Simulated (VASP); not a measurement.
# Lu (P6_3/mmc) in VASP: further runs, part 2 of 3

VASP 6.6.1. The steps go on from the part before.

## 3. Single point, r2SCAN

This run uses another cell than the first one, of 28.99 Å³/atom.

Contents of POSCAR:

```
Lu
1.0
    3.5045785072      0.0000000029      0.0000000000
   -1.7522892561      3.0350540154      0.0000000000
    0.0000000000      0.0000000000      5.4519051043
Lu
2
Direct
    0.3333333333      0.6666666667      0.2500000000
    0.6666666667      0.3333333333      0.7500000000
```

Contents of INCAR.step1:

```
SYSTEM = Lu
ALGO = Normal
EDIFF = 1E-4
ENCUT = 520
GGA = PE
ISMEAR = 0
LASPH = .TRUE.
LCHARG = .FALSE.
LREAL = .FALSE.
LWAVE = .TRUE.
NBANDS = 32
NELM = 100
PREC = Accurate
SIGMA = 0.1
```

Contents of INCAR.step2:

```
SYSTEM = Lu
ALGO = Normal
EDIFF = 1E-6
ENCUT = 520
ISIF = 2
ISMEAR = 0
ISTART = 1
LASPH = .TRUE.
LCHARG = .FALSE.
LMIXTAU = .TRUE.
LREAL = .FALSE.
LWAVE = .FALSE.
METAGGA = R2SCAN
NBANDS = 32
NELM = 100
PREC = Accurate
SIGMA = 0.1
```

Contents of KPOINTS:

```
k-points
0
G
  15 15 8
  0 0 0
```

Potentials or basis: VASP PAW PBE potentials, release 64 (Lu).

Run with:

```sh
$ cat potpaw_PBE.64/Lu/POTCAR > POTCAR
$ cp INCAR.step1 INCAR
$ mpirun -np 1 vasp_std > vasp.out
$ cp INCAR.step2 INCAR
$ mpirun -np 1 vasp_std > vasp.out
```

OUTCAR:

```text
SYSTEM = Lu
   EDIFF = 1E-6
   ENCUT = 520
   ISIF = 2
   ISMEAR = 0
   ISTART = 1
   LASPH = .TRUE.
   LREAL = .FALSE.
   METAGGA = R2SCAN
   NELM = 100
   PREC = Accurate

 ion  position               nearest neighbor table
   1  0.333  0.667  0.250-   2 3.39   2 3.39   2 3.39   2 3.39   2 3.39   2 3.39
   2  0.667  0.333  0.750-   1 3.39   1 3.39   1 3.39   1 3.39   1 3.39   1 3.39

  LATTYP: Found a hexagonal cell.
 ALAT       =     3.5045785072
 C/A-ratio  =     1.5556521542

  Lattice vectors:

 A1 = (   3.5045785072,   0.0000000029,   0.0000000000)
 A2 = (  -1.7522892561,   3.0350540154,   0.0000000000)
 A3 = (   0.0000000000,   0.0000000000,   5.4519051043)

Analysis of symmetry for initial positions (statically):
=====================================================================
 Subroutine PRICEL returns:
 Original cell was already a primitive cell.

 Routine SETGRP: Setting up the symmetry group for a
 hexagonal supercell.

 Subroutine GETGRP returns: Found 24 space group operations
 (whereof 12 operations were pure point group operations)
 out of a pool of 24 trial point group operations.

The static configuration has the point symmetry D_3d.
 The point group associated with its full space group is D_6h.

Analysis of symmetry for dynamics (positions and initial velocities):
=====================================================================
 Subroutine PRICEL returns:
 Original cell was already a primitive cell.

 Routine SETGRP: Setting up the symmetry group for a
 hexagonal supercell.

 Subroutine GETGRP returns: Found 24 space group operations
 (whereof 12 operations were pure point group operations)
 out of a pool of 24 trial point group operations.

The dynamic configuration has the point symmetry D_3d.
 The point group associated with its full space group is D_6h.

 Subroutine INISYM returns: Found 24 space group operations
 (whereof 12 operations are pure point group operations),
 and found     1 'primitive' translations

----------------------------------------------------------------------------------------

                                     Primitive cell

  volume of cell :      57.9897

  direct lattice vectors                    reciprocal lattice vectors
     3.504578507  0.000000003  0.000000000     0.285341018  0.164741714  0.000000000
    -1.752289256  3.035054015  0.000000000    -0.000000000  0.329483427  0.000000000
     0.000000000  0.000000000  5.451905104     0.000000000  0.000000000  0.183422121

  length of vectors
     3.504578507  3.504578507  5.451905104     0.329483427  0.329483427  0.183422121

  position of ions in fractional coordinates (direct lattice)
     0.333333333  0.666666667  0.250000000
     0.666666667  0.333333333  0.750000000

  ion indices of the primitive-cell ions
   primitive index   ion index
                 1           1
                 2           2

----------------------------------------------------------------------------------------

 KPOINTS: k-points

Automatic generation of k-mesh.
 Grid dimensions read from file:
 generate k-points for:   15   15    8

 Generating k-lattice:

  Cartesian coordinates                     Fractional coordinates (reciprocal lattice)
     0.019022735  0.010982781  0.000000000     0.066666667  0.000000000  0.000000000
    -0.000000000  0.021965562  0.000000000     0.000000000  0.066666667  0.000000000
     0.000000000  0.000000000  0.022927765     0.000000000  0.000000000  0.125000000

  Length of vectors
     0.021965562  0.021965562  0.022927765

  Shift w.r.t. Gamma in fractional coordinates (k-lattice)
     0.000000000  0.000000000  0.000000000

 Subroutine IBZKPT returns following result:
 ===========================================

 Found    135 irreducible k-points:

 Following reciprocal coordinates:
            Coordinates               Weight
  0.000000  0.000000  0.000000      1.000000
  0.066667 -0.000000  0.000000      6.000000
  0.133333 -0.000000  0.000000      6.000000
  0.200000  0.000000  0.000000      6.000000
  0.266667 -0.000000  0.000000      6.000000
  0.333333  0.000000  0.000000      6.000000
[... 16 lines left out ...]
  0.333333  0.200000  0.000000     12.000000
  0.400000  0.200000  0.000000      6.000000
 [... further k-points ...]
   k-points           NKPTS =    135   k-points in BZ     NKDIM =    135   number of bands    NBANDS=     32
   number of dos      NEDOS =    301   number of ions     NIONS =      2
   total plane-waves  NPLWV =  32928
   dimension x,y,z NGX =    28 NGY =   28 NGZ =   42
   dimension x,y,z NGXF=    56 NGYF=   56 NGZF=   84
   ions per type =               2
   NGX,Y,Z   is equivalent  to a cutoff of  13.28, 13.28, 12.81 a.u.
   NGXF,Y,Z  is equivalent  to a cutoff of  26.56, 26.56, 25.61 a.u.
 SYSTEM =  Lu
   PREC   = accura    normal or accurate (medium, high low for compatibility)
   ISTART =      1    job   : 0-new  1-cont  2-samecut
   ICHARG =      0    charge: 1-file 2-atom 10-const
   ISPIN  =      1    spin polarized calculation?
   LNONCOLLINEAR =      F non collinear calculations
   LSORBIT =      F    spin-orbit coupling
   LASPH  =      T    aspherical Exc in radial PAW
   ENCUT  =  520.0 eV  38.22 Ry    6.18 a.u.   6.52  6.52 10.14*2*pi/ulx,y,z
   NELM   =    100;   NELMIN=  2; NELMDL=  0     # of ELM steps
   EDIFF  = 0.1E-05   stopping-criterion for ELM
   LREAL  =      F    real-space projection
   EDIFFG = 0.1E-04   stopping-criterion for IOM
   NSW    =      0    number of steps for IOM
   IBRION =     -1    ionic relax: 0-MD 1-quasi-New 2-CG
   NFREE  =      0    steps in history (QN), initial steepest desc. (CG)
   ISIF   =      2    stress and relaxation
   ISYM   =      2    0-nonsym 1-usesym 2-fastsym
   POTIM  = 0.5000    time-step for ionic-motion
   TEBEG  =    0.0;   TEEND  =   0.0 temperature during run
   PSTRESS=    0.0 pullay stress
   NELECT =      50.0000    total number of electrons
   NUPDOWN=      -1.0000    fix difference up-down
   EMIN   =  10.00;   EMAX   =-10.00  energy-range for DOS
   EFERMI =   0.00;   METHOD = LEGACY
   ISMEAR =     0;   SIGMA  =   0.10  broadening in eV -4-tet -1-fermi 0-gaus
   EFERMI_NEDOS =   21; number of points for ismear=-14 and -15
   IALGO  =     38    algorithm
   IMIX   =      4    mixing-type and parameters
     AMIX     =   0.40;   BMIX     =  1.00
     AMIX_MAG =   1.60;   BMIX_MAG =  1.00
  volume/ion in A,a.u.               =      28.99       195.67
  Fermi-wavevector in a.u.,A,eV,Ry     =   1.558169  2.944513 33.033473  2.427892
  Thomas-Fermi vector in A             =   2.661713
   LORBIT       =      0    0 simple, 1 ext, 2 COOP (PROOUT), +10 PAW based schemes
   METAGGA = R2SCAN    functional components
   LHFCALC =     F    Hartree Fock is set to
   AEXX    =    0.0000 exact exchange contribution
   IVDW    =     0    specifies the selected vdW correction
   LEPSILON=     F    determine dielectric tensor
   LRPA    =     F    only Hartree local field effects (RPA)
 non-spin polarized calculation
 Gauss-broadening in eV      SIGMA  =   0.10
  energy-cutoff  :      520.00
  volume of cell :       57.99
 maximum number of plane-waves:      1604
 NGX is ok and might be reduce to    28

 number of electron      49.9999996 magnetization

 Free energy of the ion-electron system (eV)
  ---------------------------------------------------
  ext. energy  EPLUGINS =         0.00000000
  ---------------------------------------------------
  free energy    TOTEN  =       -76.12216920 eV

  energy without entropy =      -76.10528056  energy(sigma->0) =      -76.11372488

 E-fermi :   2.1699     XC(G=0): -11.6237

 val. band max:        2.1690470668   @ k =   0.4000  -0.0000   0.2500
 cond. band min:       2.1706888269   @ k =   0.3333   0.2667   0.5000
 fundamental gap:      0.0016417601
 Fermi energy:         2.1698881265

 k-point     1 :       0.0000    0.0000    0.0000
  band No.  band energies     occupation
      1     -55.6914      2.00000
      2     -55.6514      2.00000
      3     -26.0001      2.00000
      4     -25.5435      2.00000
      5     -25.5435      2.00000
      6     -25.4555      2.00000
[... 24 lines left out ...]
     31       5.9591      0.00000
     32       5.9591      0.00000
[... 774 lines left out ...]
      2     -55.6487      2.00000
      3     -25.8512      2.00000
      4     -25.7551      2.00000
      5     -25.7233      2.00000
      6     -25.7093      2.00000
[... 24 lines left out ...]
     31       8.1116      0.00000
     32       8.8670      0.00000

 [... further k-points ...]

------------------------ aborting loop because EDIFF is reached ----------------------------------------

  FORCE on cell =-STRESS in cart. coord.  units (eV):
  Direction    XX          YY          ZZ          XY          YZ          ZX
  --------------------------------------------------------------------------------------
  -------------------------------------------------------------------------------------
  Total        0.1145871      0.1145871      0.1550717      0.0000000      0.0000000     -0.0000000
  in kB        3.1658889      3.1658889      4.2844254      0.0000000      0.0000000     -0.0000000
  external PRESSURE =       3.5387344 kB  Pullay stress =       0.0000000 kB

 VOLUME and BASIS-vectors are now :
 -----------------------------------------------------------------------------
  energy-cutoff  :      520.00
  volume of cell :       57.99
      direct lattice vectors                 reciprocal lattice vectors
     3.504578507  0.000000003  0.000000000     0.285341018  0.164741714  0.000000000
    -1.752289256  3.035054015  0.000000000    -0.000000000  0.329483427  0.000000000
     0.000000000  0.000000000  5.451905104     0.000000000  0.000000000  0.183422121

 POSITION                                       TOTAL-FORCE (eV/Angst)
 -----------------------------------------------------------------------------------
     -0.00000      2.02337      1.36298        -0.000000      0.000000      0.000000
      1.75229      1.01168      4.08893         0.000000     -0.000000      0.000000
 -----------------------------------------------------------------------------------
    total drift:                                0.000000     -0.000000      0.000000

  FREE ENERGIE OF THE ION-ELECTRON SYSTEM (eV)
  ---------------------------------------------------
  free  energy   TOTEN  =       -76.1221692022 eV

  energy  without entropy=      -76.1052805618  energy(sigma->0) =      -76.11372488
```

OSZICAR.step1:

```text
N       E                     dE             d eps       ncg     rms          rms(c)
DAV:   1     0.246084325577E+03    0.24608E+03   -0.19220E+04 12424   0.509E+03
DAV:   2     0.208527262630E+02   -0.22523E+03   -0.21683E+03  9384   0.564E+02
DAV:   3    -0.667999555282E+01   -0.27533E+02   -0.27037E+02 12576   0.118E+02
DAV:   4    -0.915273397193E+01   -0.24727E+01   -0.24601E+01 13136   0.246E+01
DAV:   5    -0.922249845186E+01   -0.69764E-01   -0.69732E-01 13424   0.429E+00    0.492E+00
DAV:   6    -0.908668637694E+01    0.13581E+00   -0.41809E-01 13792   0.821E+00    0.231E+00
DAV:   7    -0.905220013625E+01    0.34486E-01   -0.93041E-02 12664   0.187E+00    0.444E-01
DAV:   8    -0.904919694266E+01    0.30032E-02   -0.12120E-02 14128   0.902E-01    0.145E-01
DAV:   9    -0.904944139670E+01   -0.24445E-03   -0.14289E-03 10384   0.267E-01    0.101E-01
DAV:  10    -0.904944584170E+01   -0.44450E-05   -0.21472E-04  9616   0.110E-01
   1 F= -.90494458E+01 E0= -.90407893E+01  d E =-.173131E-01
```

It took 25 min on 1 thread of AMD EPYC 7R43 (Zen 3), shared host; peak memory 0.31 GiB.

What came out:

* Free energy: -76.1222 eV
* Pressure: 0.4 GPa
* Band gap on the k mesh: zero (bands 25 and 26 overlap by 2.03 eV)

Levels at points of the mesh, in eV from the Fermi level:
```
           k point  band 23  band 24  band 25  band 26  band 27  band 28
(0.00, 0.00, 0.00)    -5.02    -2.40     0.59     2.44     2.44     2.96
(0.00, 0.00, 0.50)    -4.53    -4.53     1.38     1.38     2.35     2.35
```

Caveat: the PAW data sets were made with another functional, which shifts forces and pressure a little; spin-orbit coupling is left out, which moves the levels of the heavy elements.

(Continued in part 3 of 3.)

The gap in the log of VASP goes by the Fermi energy; the results here count the filled bands.